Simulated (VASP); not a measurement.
# TaVN2 (Pmmm) in VASP: single point with PBE

Aim: the single point of TaVN2 with PBE.

Everything below comes from runs of VASP 6.6.1. Logs are shortened: lines on timing, memory, paths and dates and some standing lists are left out, and cuts for length are marked.

**1. The cell of the first run**

Symmetry: Pmmm, No. 47, orthorhombic system. The conventional cell has a = 2.733 Å, b = 4.499 Å, c = 5.558 Å, α = 90.00°, β = 90.00°, γ = 90.00°. Ta (site symmetry mmm) has 4 N at 2.12 Å and 2 Ta at 2.73 Å and 2 V at 2.78 Å within 2.8 Å. Within 3.6 Å of V (site symmetry mmm) lie 2 V at 2.73 Å and 2 Ta at 2.78 Å and 8 N at 3.50 Å. Within 1.7 Å of N (site symmetry m2m) lie 1 N at 1.25 Å.

The cell was generated, and may not be a known phase.

**2. Single point, PBE, collinear spin, ferromagnetic start**

INCAR

```
  PREC = Accurate
  ENCUT = 700
  EDIFF = 1E-6
  ISMEAR = 0
  SIGMA = 0.1
  LREAL = F
  LASPH = T
  NELM = 200
  ALGO = Normal
  ISIF = 2
  LWAVE = F
  LCHARG = T
  ISPIN = 2
  MAGMOM = 0 2 0 0
  LORBIT = 11
  LMAXMIX = 4
  GGA = PE
  LELF = T
  LVHAR = T
  NBANDS = 30
  GGA_COMPAT = F
```

KPOINTS

```
Automatic mesh
0
Gamma
  6 4 4
```

POSCAR

```
TaVN2
1.0
    2.7331715239      0.0000000000      0.0000000000
    0.0000000000      5.5575723387      0.0000000000
    0.0000000000      0.0000000000      4.4986374101
Ta V N
1 1 2
Direct
    0.0000000000      0.0000000000      0.0000000000
    0.0000000000      0.5000000000      0.0000000000
    0.5000000000      0.0000000000      0.3607734160
    0.5000000000      0.0000000000      0.6392265840
```

Potentials or basis: VASP PAW PBE potentials, release 64 (Ta_sv_GW, V_sv, N).

Command:

```
$ cat potpaw_PBE.64/Ta_sv_GW/POTCAR potpaw_PBE.64/V_sv/POTCAR potpaw_PBE.64/N/POTCAR > POTCAR
$ mpirun -np 1 vasp_std > vasp.out
```

OUTCAR:

```text
PREC = Accurate
   ENCUT = 700
   EDIFF = 1E-6
   ISMEAR = 0
   LREAL = F
   LASPH = T
   NELM = 200
   ISIF = 2
   ISPIN = 2
   LORBIT = 11
   GGA = PE

 ion  position               nearest neighbor table
   1  0.000  0.000  0.000-   3 2.12   4 2.12   3 2.12   4 2.12   2 2.78   2 2.78
   2  0.000  0.500  0.000-   1 2.78   1 2.78
   3  0.500  0.000  0.361-   4 1.25   1 2.12   1 2.12
   4  0.500  0.000  0.639-   3 1.25   1 2.12   1 2.12

  LATTYP: Found a simple orthorhombic cell.
 ALAT       =     2.7331715239
 B/A-ratio  =     1.6459403922
 C/A-ratio  =     2.0333785458

  Lattice vectors:

 A1 = (  -2.7331715239,   0.0000000000,   0.0000000000)
 A2 = (   0.0000000000,   0.0000000000,   4.4986374101)
 A3 = (   0.0000000000,   5.5575723387,   0.0000000000)

Analysis of symmetry for initial positions (statically):
=====================================================================
 Subroutine PRICEL returns:
 Original cell was already a primitive cell.

 Routine SETGRP: Setting up the symmetry group for a
 simple orthorhombic supercell.

 Subroutine GETGRP returns: Found  8 space group operations
 (whereof  8 operations were pure point group operations)
 out of a pool of  8 trial point group operations.

The static configuration has the point symmetry D_2h.

Analysis of symmetry for dynamics (positions and initial velocities):
=====================================================================
 Subroutine PRICEL returns:
 Original cell was already a primitive cell.

 Routine SETGRP: Setting up the symmetry group for a
 simple orthorhombic supercell.

 Subroutine GETGRP returns: Found  8 space group operations
 (whereof  8 operations were pure point group operations)
 out of a pool of  8 trial point group operations.

The dynamic configuration has the point symmetry D_2h.

Analysis of structural, dynamic, and magnetic symmetry:
=====================================================================
 Subroutine PRICEL returns:
 Original cell was already a primitive cell.

 Routine SETGRP: Setting up the symmetry group for a
 simple orthorhombic supercell.

 Subroutine GETGRP returns: Found  8 space group operations
 (whereof  8 operations were pure point group operations)
 out of a pool of  8 trial point group operations.

The overall configuration has the point symmetry D_2h.

 Subroutine INISYM returns: Found  8 space group operations
 (whereof  8 operations are pure point group operations),
 and found     1 'primitive' translations

----------------------------------------------------------------------------------------

                                     Primitive cell

  volume of cell :      68.3334

  direct lattice vectors                    reciprocal lattice vectors
     2.733171524  0.000000000  0.000000000     0.365875318  0.000000000  0.000000000
     0.000000000  5.557572339  0.000000000     0.000000000  0.179934680  0.000000000
     0.000000000  0.000000000  4.498637410     0.000000000  0.000000000  0.222289531

  length of vectors
     2.733171524  5.557572339  4.498637410     0.365875318  0.179934680  0.222289531

  position of ions in fractional coordinates (direct lattice)
     0.000000000  0.000000000  0.000000000
     0.000000000  0.500000000  0.000000000
     0.500000000  0.000000000  0.360773416
     0.500000000  0.000000000  0.639226584

  ion indices of the primitive-cell ions
   primitive index   ion index
                 1           1
                 2           2
                 3           3
                 4           4

----------------------------------------------------------------------------------------

 KPOINTS: Automatic mesh

Automatic generation of k-mesh.
 Grid dimensions read from file:
 generate k-points for:    6    4    4

 Generating k-lattice:

  Cartesian coordinates                     Fractional coordinates (reciprocal lattice)
     0.060979220  0.000000000  0.000000000     0.166666667  0.000000000  0.000000000
     0.000000000  0.044983670  0.000000000     0.000000000  0.250000000  0.000000000
     0.000000000  0.000000000  0.055572383     0.000000000  0.000000000  0.250000000

  Length of vectors
     0.060979220  0.044983670  0.055572383

  Shift w.r.t. Gamma in fractional coordinates (k-lattice)
     0.000000000  0.000000000  0.000000000

 Subroutine IBZKPT returns following result:
 ===========================================

 Found     36 irreducible k-points:

 Following reciprocal coordinates:
            Coordinates               Weight
  0.000000  0.000000  0.000000      1.000000
  0.166667  0.000000  0.000000      2.000000
  0.333333  0.000000  0.000000      2.000000
  0.500000  0.000000  0.000000      1.000000
  0.000000  0.250000  0.000000      2.000000
  0.166667  0.250000  0.000000      4.000000
[... 16 lines left out ...]
  0.333333  0.500000  0.250000      4.000000
  0.500000  0.500000  0.250000      2.000000
 [... further k-points ...]
   k-points           NKPTS =     36   k-points in BZ     NKDIM =     36   number of bands    NBANDS=     30
   number of dos      NEDOS =    301   number of ions     NIONS =      4
   total plane-waves  NPLWV =  46080
   dimension x,y,z NGX =    24 NGY =   48 NGZ =   40
   dimension x,y,z NGXF=    48 NGYF=   96 NGZF=   80
   ions per type =               1   1   2
   NGX,Y,Z   is equivalent  to a cutoff of  14.60, 14.36, 14.78 a.u.
   NGXF,Y,Z  is equivalent  to a cutoff of  29.20, 28.72, 29.56 a.u.
 SYSTEM =  unknown system
   PREC   = accura    normal or accurate (medium, high low for compatibility)
   ISTART =      0    job   : 0-new  1-cont  2-samecut
   ICHARG =      2    charge: 1-file 2-atom 10-const
   ISPIN  =      2    spin polarized calculation?
   LNONCOLLINEAR =      F non collinear calculations
   LSORBIT =      F    spin-orbit coupling
   LASPH  =      T    aspherical Exc in radial PAW
   ENCUT  =  700.0 eV  51.45 Ry    7.17 a.u.   5.90 11.99  9.70*2*pi/ulx,y,z
   NELM   =    200;   NELMIN=  2; NELMDL= -5     # of ELM steps
   EDIFF  = 0.1E-05   stopping-criterion for ELM
   LREAL  =      F    real-space projection
   EDIFFG = 0.1E-04   stopping-criterion for IOM
   NSW    =      0    number of steps for IOM
   IBRION =     -1    ionic relax: 0-MD 1-quasi-New 2-CG
   NFREE  =      0    steps in history (QN), initial steepest desc. (CG)
   ISIF   =      2    stress and relaxation
   ISYM   =      2    0-nonsym 1-usesym 2-fastsym
   POTIM  = 0.5000    time-step for ionic-motion
   TEBEG  =    0.0;   TEEND  =   0.0 temperature during run
   PSTRESS=    0.0 pullay stress
   NELECT =      36.0000    total number of electrons
   NUPDOWN=      -1.0000    fix difference up-down
   EMIN   =  10.00;   EMAX   =-10.00  energy-range for DOS
   EFERMI =   0.00;   METHOD = LEGACY
   ISMEAR =     0;   SIGMA  =   0.10  broadening in eV -4-tet -1-fermi 0-gaus
   EFERMI_NEDOS =   21; number of points for ismear=-14 and -15
   IALGO  =     38    algorithm
   IMIX   =      4    mixing-type and parameters
     AMIX     =   0.40;   BMIX     =  1.00
     AMIX_MAG =   1.60;   BMIX_MAG =  1.00
  volume/ion in A,a.u.               =      17.08       115.28
  Fermi-wavevector in a.u.,A,eV,Ry     =   1.322203  2.498601 23.785972  1.748220
  Thomas-Fermi vector in A             =   2.451901
   LORBIT       =     11    0 simple, 1 ext, 2 COOP (PROOUT), +10 PAW based schemes
   GGA     = PE    functional components
   LHFCALC =     F    Hartree Fock is set to
   AEXX    =    0.0000 exact exchange contribution
   IVDW    =     0    specifies the selected vdW correction
   LEPSILON=     F    determine dielectric tensor
   LRPA    =     F    only Hartree local field effects (RPA)
 spin polarized calculation
 Gauss-broadening in eV      SIGMA  =   0.10
  energy-cutoff  :      700.00
  volume of cell :       68.33
 maximum number of plane-waves:      2900
 NGX is ok and might be reduce to    24

 number of electron      36.0000001 magnetization      -0.2410379

 number of electron      36.0000001 magnetization       0.4357852

 Free energy of the ion-electron system (eV)
  ---------------------------------------------------
  ext. energy  EPLUGINS =         0.00000000
  ---------------------------------------------------
  free energy    TOTEN  =       -36.80862316 eV

  energy without entropy =      -36.78292625  energy(sigma->0) =      -36.79577470

 E-fermi :   5.2530     XC(G=0): -10.0972

 val. band max:        5.2483898272   @ k =   0.1667   0.5000   0.0000
 cond. band min:       5.2543084152   @ k =   0.5000   0.0000   0.0000
 fundamental gap:      0.0059185880
 Fermi energy:         5.2530465507

 spin component 1

 k-point     1 :       0.0000    0.0000    0.0000
  band No.  band energies     occupation
      1     -62.6986      1.00000
      2     -59.1213      1.00000
      3     -33.1440      1.00000
      4     -32.9222      1.00000
      5     -32.7053      1.00000
      6     -29.2323      1.00000
[... 781 lines left out ...]
     29      13.6783      0.00000
     30      14.6979      0.00000

 [... further k-points ...]

 spin component 2

 k-point     1 :       0.0000    0.0000    0.0000
  band No.  band energies     occupation
      1     -62.7325      1.00000
      2     -58.7355      1.00000
      3     -32.6702      1.00000
      4     -32.6222      1.00000
      5     -32.3297      1.00000
      6     -29.2789      1.00000
[... 781 lines left out ...]
     29      13.9858      0.00000
     30      15.0276      0.00000

 [... further k-points ...]

------------------------ aborting loop because EDIFF is reached ----------------------------------------

  FORCE on cell =-STRESS in cart. coord.  units (eV):
  Direction    XX          YY          ZZ          XY          YZ          ZX
  --------------------------------------------------------------------------------------
  -------------------------------------------------------------------------------------
  Total       -2.9163111     -1.7078150     -0.3211315      0.0000000      0.0000000     -0.0000000
  in kB      -68.3772198    -40.0422428     -7.5294027      0.0000000      0.0000000     -0.0000000
  external PRESSURE =     -38.6496218 kB  Pullay stress =       0.0000000 kB

 VOLUME and BASIS-vectors are now :
 -----------------------------------------------------------------------------
  energy-cutoff  :      700.00
  volume of cell :       68.33
      direct lattice vectors                 reciprocal lattice vectors
     2.733171524  0.000000000  0.000000000     0.365875318  0.000000000  0.000000000
     0.000000000  5.557572339  0.000000000     0.000000000  0.179934680  0.000000000
     0.000000000  0.000000000  4.498637410     0.000000000  0.000000000  0.222289531

 POSITION                                       TOTAL-FORCE (eV/Angst)
 -----------------------------------------------------------------------------------
      0.00000      0.00000      0.00000         0.000000      0.000000      0.000000
      0.00000      2.77879      0.00000         0.000000      0.000000      0.000000
      1.36659      0.00000      1.62299        -0.000000     -0.000000      0.079347
      1.36659      0.00000      2.87565         0.000000      0.000000     -0.079347
 -----------------------------------------------------------------------------------
    total drift:                                0.000000      0.000000     -0.000000

  FREE ENERGIE OF THE ION-ELECTRON SYSTEM (eV)
  ---------------------------------------------------
  free  energy   TOTEN  =       -36.8086231563 eV

  energy  without entropy=      -36.7829262536  energy(sigma->0) =      -36.79577470

 total charge

# of ion       s       p       d       f       tot
--------------------------------------------------
    1        3.222   6.038   2.428   0.079  11.767
    2        2.282   6.052   3.027   0.000  11.361
    3        1.256   2.529   0.000   0.000   3.785
    4        1.256   2.529   0.000   0.000   3.785
--------------------------------------------------
tot          8.015  17.148   5.454   0.079  30.696

 magnetization (x)

# of ion       s       p       d       f       tot
--------------------------------------------------
    1       -0.017   0.002  -0.078   0.000  -0.093
    2        0.009   0.004   0.382   0.000   0.395
    3        0.000   0.007   0.000   0.000   0.007
    4        0.000   0.007   0.000   0.000   0.007
--------------------------------------------------
tot         -0.007   0.019   0.304   0.000   0.317
```

It took 11 min on 1 thread of AMD EPYC 7R43 (Zen 3), shared host; peak memory 0.34 GiB.

What came out:

- Free energy: -36.8086 eV
- Pressure: -3.9 GPa
- Largest force: 0.079 eV/Å
- Net moment: 0.44 μB per cell
- Site moments: Ta -0.09; V +0.40; N +0.01 μB
- Valence electrons inside the program's atomic spheres: Ta 11.77; V 11.36; N 3.79

Forces in eV/Å, atoms in the order of the input:
```
Ta   0.000  0.000  0.000
V    0.000  0.000  0.000
N    0.000  0.000  0.079
N    0.000  0.000 -0.079
```

Stress tensor (GPa, compression positive):
```
-6.84  0.00  0.00
 0.00 -4.00  0.00
 0.00  0.00 -0.75
```

Levels at points of the mesh, in eV from the Fermi level:
Spin up:
```tsv
k point	band 15	band 16	band 17	band 18	band 19	band 20	band 21	band 22
(0.00, 0.00, 0.00)	-2.66	-1.64	-1.62	-1.22	-0.74	1.13	1.14	1.42
(0.50, 0.00, 0.00)	-1.77	-0.60	-0.27	0.00	0.08	0.83	1.38	1.90
(0.00, 0.50, 0.00)	-2.41	-1.67	-1.40	-1.21	-0.86	-0.48	0.34	1.38
(0.50, 0.50, 0.00)	-0.80	-0.74	-0.40	-0.11	0.27	0.55	1.01	1.08
(0.00, 0.00, 0.50)	-2.28	-1.48	-1.20	-0.01	0.06	0.36	1.13	1.39
(0.50, 0.00, 0.50)	-3.54	-1.80	-0.88	-0.31	0.40	0.65	2.45	2.59
(0.00, 0.50, 0.50)	-2.47	-1.37	-1.05	-0.14	0.09	0.87	1.35	1.39
(0.50, 0.50, 0.50)	-3.33	-0.96	-0.78	-0.02	0.64	0.75	0.78	0.91
```
Spin down:
| k point | band 16 | band 17 | band 18 | band 19 | band 20 | band 21 |
| --- | --- | --- | --- | --- | --- | --- |
| (0.00, 0.00, 0.00) | -1.62 | -1.29 | -1.22 | 0.15 | 0.83 | 1.47 |
| (0.50, 0.00, 0.00) | -0.34 | -0.30 | -0.26 | 0.85 | 1.23 | 1.55 |
| (0.00, 0.50, 0.00) | -1.71 | -1.50 | -1.21 | -0.25 | -0.03 | 0.33 |
| (0.50, 0.50, 0.00) | -0.58 | -0.45 | 0.47 | 0.49 | 0.68 | 1.14 |
| (0.00, 0.00, 0.50) | -1.23 | -1.21 | -0.31 | 0.83 | 1.19 | 1.48 |
| (0.50, 0.00, 0.50) | -1.59 | -0.60 | -0.58 | 0.69 | 1.73 | 2.36 |
| (0.00, 0.50, 0.50) | -1.43 | -0.82 | -0.25 | 1.01 | 1.17 | 1.68 |
| (0.50, 0.50, 0.50) | -0.65 | -0.50 | 0.36 | 0.57 | 0.67 | 0.71 |

Caveat: the k points lie up to 0.38 Å⁻¹ apart; the standard files for N, O and F lose accuracy on very short bonds; a moment this small can come from the mesh or the smearing; spin-orbit coupling is left out, which moves the levels of the heavy elements. With open d or f shells a metallic result of PBE can be an artefact of self-interaction; +U or a hybrid may open a gap.
